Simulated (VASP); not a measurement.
# SrInIr4 (F-43m) in VASP: single point with PBE

Aim: the single point of SrInIr4 with PBE.

Program: VASP 6.6.1. These are calculated values, not measurements. Logs are shortened: lines on timing, memory, paths and dates and some standing lists are left out, and cuts for length are marked.

## Step 1: The cell of the first run

It takes space group F-43m (No. 216, cubic). Conventional cell: a = 7.589 Å, b = 7.589 Å, c = 7.589 Å, α = 90.00°, β = 90.00°, γ = 90.00°. Sr (site symmetry -43m) has 12 Ir at 3.15 Å and 4 In at 3.29 Å within 4.1 Å. Within 4.1 Å of In (site symmetry -43m) lie 12 Ir at 3.14 Å and 4 Sr at 3.29 Å. Within 3.5 Å of Ir (site symmetry 3m) lie 6 Ir at 2.67 to 2.70 Å and 3 In at 3.14 Å and 3 Sr at 3.15 Å.

## Step 2: Single point, PBE

POSCAR reads:

```
SrInIr4
1.0
    0.0000000000      3.7943650000      3.7943650000
    3.7943650000      0.0000000000      3.7943650000
    3.7943650000      3.7943650000      0.0000000000
Sr In Ir
1 1 4
Direct
    0.7500000000      0.7500000000      0.7500000000
    0.0000000000      0.0000000000      0.0000000000
    0.3743700000      0.3743700000      0.3743700000
    0.8768900000      0.3743700000      0.3743700000
    0.3743700000      0.3743700000      0.8768900000
    0.3743700000      0.8768900000      0.3743700000
```

INCAR.step1 reads:

```
SYSTEM = SrInIr4
PREC = Accurate
ENCUT = 400
EDIFF = 1E-6
ISMEAR = -1
SIGMA = 0.1
LREAL = .False.
LASPH = .True.
NELM = 120
ALGO = Normal
ISIF = 2
LWAVE = .False.
LCHARG = .True.
LMAXMIX = 4
GGA = PE
NBANDS = 38
GGA_COMPAT = .False.
NEDOS = 2001
LORBIT = 11
```

KPOINTS.step1 reads:

```
regular mesh
0
Gamma
  8 8 8
  0 0 0
```

INCAR.step2 reads:

```
SYSTEM = SrInIr4
PREC = Accurate
ENCUT = 400
EDIFF = 1E-6
ISMEAR = -5
SIGMA = 0.1
LREAL = .False.
LASPH = .True.
NELM = 120
ALGO = Normal
ISIF = 2
LWAVE = .False.
LCHARG = .False.
LMAXMIX = 4
GGA = PE
LORBIT = 11
NEDOS = 2001
ICHARG = 11
GGA_COMPAT = .False.
```

KPOINTS.step2 reads:

```
regular mesh
0
Gamma
  12 12 12
  0 0 0
```

Potentials or basis: VASP PAW PBE potentials, release 64 (Sr_sv, In_d, Ir).

Started as:

```
> cat potpaw_PBE.64/Sr_sv/POTCAR potpaw_PBE.64/In_d/POTCAR potpaw_PBE.64/Ir/POTCAR > POTCAR
> cp INCAR.step1 INCAR
> cp KPOINTS.step1 KPOINTS
> mpirun -np 1 vasp_std > vasp.out
> cp INCAR.step2 INCAR
> cp KPOINTS.step2 KPOINTS
> mpirun -np 1 vasp_std > vasp.out
```

OUTCAR:

```text
SYSTEM = SrInIr4
   PREC = Accurate
   ENCUT = 400
   EDIFF = 1E-6
   ISMEAR = -5
   LREAL = .False.
   LASPH = .True.
   NELM = 120
   ISIF = 2
   GGA = PE
   LORBIT = 11
   ICHARG = 11

 ion  position               nearest neighbor table
   1  0.750  0.750  0.750-   6 3.15   4 3.15   3 3.15   5 3.15   5 3.15   5 3.15   3 3.15   4 3.15
                             6 3.15   4 3.15   3 3.15   6 3.15   2 3.29   2 3.29   2 3.29   2 3.29
   2  0.000  0.000  0.000-   4 3.14   5 3.14   6 3.14   3 3.14   4 3.14   6 3.14   3 3.14   4 3.14
                             5 3.14   3 3.14   5 3.14   6 3.14   1 3.29   1 3.29   1 3.29   1 3.29
   3  0.374  0.374  0.374-   4 2.67   5 2.67   6 2.67   4 2.70   6 2.70   5 2.70   2 3.14   2 3.14
                             2 3.14   1 3.15   1 3.15   1 3.15
   4  0.877  0.374  0.374-   3 2.67   5 2.67   6 2.67   6 2.70   5 2.70   3 2.70   2 3.14   2 3.14
                             2 3.14   1 3.15   1 3.15   1 3.15
   5  0.374  0.374  0.877-   3 2.67   4 2.67   6 2.67   6 2.70   4 2.70   3 2.70   2 3.14   2 3.14
                             2 3.14   1 3.15   1 3.15   1 3.15
   6  0.374  0.877  0.374-   3 2.67   4 2.67   5 2.67   4 2.70   5 2.70   3 2.70   2 3.14   2 3.14
                             2 3.14   1 3.15   1 3.15   1 3.15

  LATTYP: Found a face centered cubic cell.
 ALAT       =     7.5887300000

  Lattice vectors:

 A1 = (   0.0000000000,   3.7943650000,   3.7943650000)
 A2 = (   3.7943650000,   0.0000000000,   3.7943650000)
 A3 = (   3.7943650000,   3.7943650000,   0.0000000000)

Analysis of symmetry for initial positions (statically):
=====================================================================
 Subroutine PRICEL returns:
 Original cell was already a primitive cell.

 Routine SETGRP: Setting up the symmetry group for a
 face centered cubic supercell.

 Subroutine GETGRP returns: Found 24 space group operations
 (whereof 24 operations were pure point group operations)
 out of a pool of 48 trial point group operations.

The static configuration has the point symmetry T_d .

Analysis of symmetry for dynamics (positions and initial velocities):
=====================================================================
 Subroutine PRICEL returns:
 Original cell was already a primitive cell.

 Routine SETGRP: Setting up the symmetry group for a
 face centered cubic supercell.

 Subroutine GETGRP returns: Found 24 space group operations
 (whereof 24 operations were pure point group operations)
 out of a pool of 48 trial point group operations.

The dynamic configuration has the point symmetry T_d .

 Subroutine INISYM returns: Found 24 space group operations
 (whereof 24 operations are pure point group operations),
 and found     1 'primitive' translations

----------------------------------------------------------------------------------------

                                     Primitive cell

  volume of cell :     109.2565

  direct lattice vectors                    reciprocal lattice vectors
     0.000000000  3.794365000  3.794365000    -0.131774355  0.131774355  0.131774355
     3.794365000  0.000000000  3.794365000     0.131774355 -0.131774355  0.131774355
     3.794365000  3.794365000  0.000000000     0.131774355  0.131774355 -0.131774355

  length of vectors
     5.366042444  5.366042444  5.366042444     0.228239878  0.228239878  0.228239878

  position of ions in fractional coordinates (direct lattice)
     0.750000000  0.750000000  0.750000000
     0.000000000  0.000000000  0.000000000
     0.374370000  0.374370000  0.374370000
     0.876890000  0.374370000  0.374370000
     0.374370000  0.374370000  0.876890000
     0.374370000  0.876890000  0.374370000

  ion indices of the primitive-cell ions
   primitive index   ion index
                 1           1
                 2           2
                 3           3
                 4           4
                 5           5
                 6           6

----------------------------------------------------------------------------------------

 KPOINTS: regular mesh

Automatic generation of k-mesh.
 Grid dimensions read from file:
 generate k-points for:   12   12   12

 Generating k-lattice:

  Cartesian coordinates                     Fractional coordinates (reciprocal lattice)
    -0.010981196  0.010981196  0.010981196     0.083333333  0.000000000  0.000000000
     0.010981196 -0.010981196  0.010981196     0.000000000  0.083333333  0.000000000
     0.010981196  0.010981196 -0.010981196     0.000000000  0.000000000  0.083333333

  Length of vectors
     0.019019990  0.019019990  0.019019990

  Shift w.r.t. Gamma in fractional coordinates (k-lattice)
     0.000000000  0.000000000  0.000000000

 TETIRR: Found    247 inequivalent tetrahedra from    10368

 Subroutine IBZKPT returns following result:
 ===========================================

 Found     72 irreducible k-points:

 Following reciprocal coordinates:
            Coordinates               Weight
  0.000000  0.000000  0.000000      1.000000
  0.083333  0.000000  0.000000      8.000000
  0.166667  0.000000  0.000000      8.000000
  0.250000  0.000000  0.000000      8.000000
  0.333333  0.000000  0.000000      8.000000
  0.416667  0.000000  0.000000      8.000000
[... 16 lines left out ...]
  0.500000  0.166667  0.000000     24.000000
 -0.416667  0.166667  0.000000     24.000000
 [... further k-points ...]
   k-points           NKPTS =     72   k-points in BZ     NKDIM =     72   number of bands    NBANDS=     35
   number of dos      NEDOS =   2001   number of ions     NIONS =      6
   total plane-waves  NPLWV =  46656
   dimension x,y,z NGX =    36 NGY =   36 NGZ =   36
   dimension x,y,z NGXF=    72 NGYF=   72 NGZF=   72
   ions per type =               1   1   4
   NGX,Y,Z   is equivalent  to a cutoff of  11.15, 11.15, 11.15 a.u.
   NGXF,Y,Z  is equivalent  to a cutoff of  22.31, 22.31, 22.31 a.u.
 SYSTEM =  SrInIr4
   PREC   = accura    normal or accurate (medium, high low for compatibility)
   ISTART =      0    job   : 0-new  1-cont  2-samecut
   ICHARG =     11    charge: 1-file 2-atom 10-const
   ISPIN  =      1    spin polarized calculation?
   LNONCOLLINEAR =      F non collinear calculations
   LSORBIT =      F    spin-orbit coupling
   LASPH  =      T    aspherical Exc in radial PAW
   ENCUT  =  400.0 eV  29.40 Ry    5.42 a.u.   8.75  8.75  8.75*2*pi/ulx,y,z
   NELM   =    120;   NELMIN=  2; NELMDL=  0     # of ELM steps
   EDIFF  = 0.1E-05   stopping-criterion for ELM
   LREAL  =      F    real-space projection
   EDIFFG = 0.1E-04   stopping-criterion for IOM
   NSW    =      0    number of steps for IOM
   IBRION =     -1    ionic relax: 0-MD 1-quasi-New 2-CG
   NFREE  =      0    steps in history (QN), initial steepest desc. (CG)
   ISIF   =      2    stress and relaxation
   ISYM   =      2    0-nonsym 1-usesym 2-fastsym
   POTIM  = 0.5000    time-step for ionic-motion
   TEBEG  =    0.0;   TEEND  =   0.0 temperature during run
   PSTRESS=    0.0 pullay stress
   NELECT =      59.0000    total number of electrons
   NUPDOWN=      -1.0000    fix difference up-down
   EMIN   =  10.00;   EMAX   =-10.00  energy-range for DOS
   EFERMI =   0.00;   METHOD = LEGACY
   ISMEAR =    -5;   SIGMA  =   0.10  broadening in eV -4-tet -1-fermi 0-gaus
   EFERMI_NEDOS =   21; number of points for ismear=-14 and -15
   IALGO  =     38    algorithm
   IMIX   =      4    mixing-type and parameters
     AMIX     =   0.40;   BMIX     =  1.00
     AMIX_MAG =   1.60;   BMIX_MAG =  1.00
  volume/ion in A,a.u.               =      18.21       122.88
  Fermi-wavevector in a.u.,A,eV,Ry     =   1.333142  2.519273 24.181192  1.777267
  Thomas-Fermi vector in A             =   2.462023
   LORBIT       =     11    0 simple, 1 ext, 2 COOP (PROOUT), +10 PAW based schemes
   GGA     = PE    functional components
   LHFCALC =     F    Hartree Fock is set to
   AEXX    =    0.0000 exact exchange contribution
   IVDW    =     0    specifies the selected vdW correction
   LEPSILON=     F    determine dielectric tensor
   LRPA    =     F    only Hartree local field effects (RPA)
 non-spin polarized calculation
 Fermi weights with tetrahedron method with Bloechl corrections
  energy-cutoff  :      400.00
  volume of cell :      109.26
 maximum number of plane-waves:      2012

 number of electron      58.9999993 magnetization

 Free energy of the ion-electron system (eV)
  ---------------------------------------------------
  ext. energy  EPLUGINS =         0.00000000
  ---------------------------------------------------
  free energy    TOTEN  =       -39.83632873 eV

  energy without entropy =      -39.83632873  energy(sigma->0) =      -39.83632873

 E-fermi :   7.4386     XC(G=0): -12.1922

 val. band max:        7.5420748507   @ k =   0.0000   0.0000   0.0000
 cond. band min:       7.4432669778   @ k =   0.2500   0.1667   0.0833
 fundamental gap:     -0.0988078729
 Fermi energy:         7.4385750339

 k-point     1 :       0.0000    0.0000    0.0000
  band No.  band energies     occupation
      1     -26.1824      2.00000
      2      -8.5147      2.00000
      3      -8.5147      2.00000
      4      -8.5147      2.00000
      5      -7.0925      2.00000
      6      -7.0925      2.00000
[... 27 lines left out ...]
     34       9.6553      0.00000
     35       9.7403      0.00000

 k-point     2 :       0.0833    0.0000    0.0000
  band No.  band energies     occupation
      1     -26.1822      2.00000
      2      -8.5178      2.00000
      3      -8.5137      2.00000
      4      -8.5137      2.00000
      5      -7.0933      2.00000
      6      -7.0933      2.00000
[... 828 lines left out ...]
 k-point    24 :      -0.4167    0.1667    0.0000
  band No.  band energies     occupation
      1     -26.1799      2.00000
      2      -8.5385      2.00000
      3      -8.5034      2.00000
      4      -8.4986      2.00000
      5      -7.1118      2.00000
      6      -7.1007      2.00000
[... 27 lines left out ...]
     34       9.9829      0.00000
     35      10.7492      0.00000

 [... further k-points ...]

------------------------ aborting loop because EDIFF is reached ----------------------------------------

  FORCE on cell =-STRESS in cart. coord.  units (eV):
  Direction    XX          YY          ZZ          XY          YZ          ZX
  --------------------------------------------------------------------------------------
  -------------------------------------------------------------------------------------
  Total        1.2780697      1.2780697      1.2780697      0.0000000      0.0000000      0.0000000
  in kB       18.7420810     18.7420810     18.7420810      0.0000000      0.0000000      0.0000000
  external PRESSURE =      18.7420810 kB  Pullay stress =       0.0000000 kB

 VOLUME and BASIS-vectors are now :
 -----------------------------------------------------------------------------
  energy-cutoff  :      400.00
  volume of cell :      109.26
      direct lattice vectors                 reciprocal lattice vectors
     0.000000000  3.794365000  3.794365000    -0.131774355  0.131774355  0.131774355
     3.794365000  0.000000000  3.794365000     0.131774355 -0.131774355  0.131774355
     3.794365000  3.794365000  0.000000000     0.131774355  0.131774355 -0.131774355

 POSITION                                       TOTAL-FORCE (eV/Angst)
 -----------------------------------------------------------------------------------
      5.69155      5.69155      5.69155         0.000000      0.000000      0.000000
      0.00000      0.00000      0.00000         0.000000      0.000000      0.000000
      2.84099      2.84099      2.84099         0.099207      0.099207      0.099207
      2.84099      4.74774      4.74774         0.099207     -0.099207     -0.099207
      4.74774      4.74774      2.84099        -0.099207     -0.099207      0.099207
      4.74774      2.84099      4.74774        -0.099207      0.099207     -0.099207
 -----------------------------------------------------------------------------------
    total drift:                               -0.000000     -0.000000      0.000000

  FREE ENERGIE OF THE ION-ELECTRON SYSTEM (eV)
  ---------------------------------------------------
  free  energy   TOTEN  =       -39.8363287337 eV

  energy  without entropy=      -39.8363287337  energy(sigma->0) =      -39.83632873

 total charge

# of ion       s       p       d       tot
------------------------------------------
    1        2.032   5.808   0.364   8.204
    2        0.795   0.570   9.896  11.261
    3        0.693   0.534   7.038   8.265
    4        0.693   0.534   7.038   8.265
    5        0.693   0.534   7.038   8.265
    6        0.693   0.534   7.038   8.265
--------------------------------------------------
tot          5.598   8.512  38.414  52.524
```

Run time: 4.6 min. Hardware: 1 thread of Intel Xeon 8481C, shared host; peak memory 0.33 GiB.

Results:

| Quantity | Value |
| --- | --- |
| Valence electrons inside the program's atomic spheres | Sr 8.20; In 11.26; Ir 8.27 |

Caveat: spin-orbit coupling is left out, which moves the levels of the heavy elements.
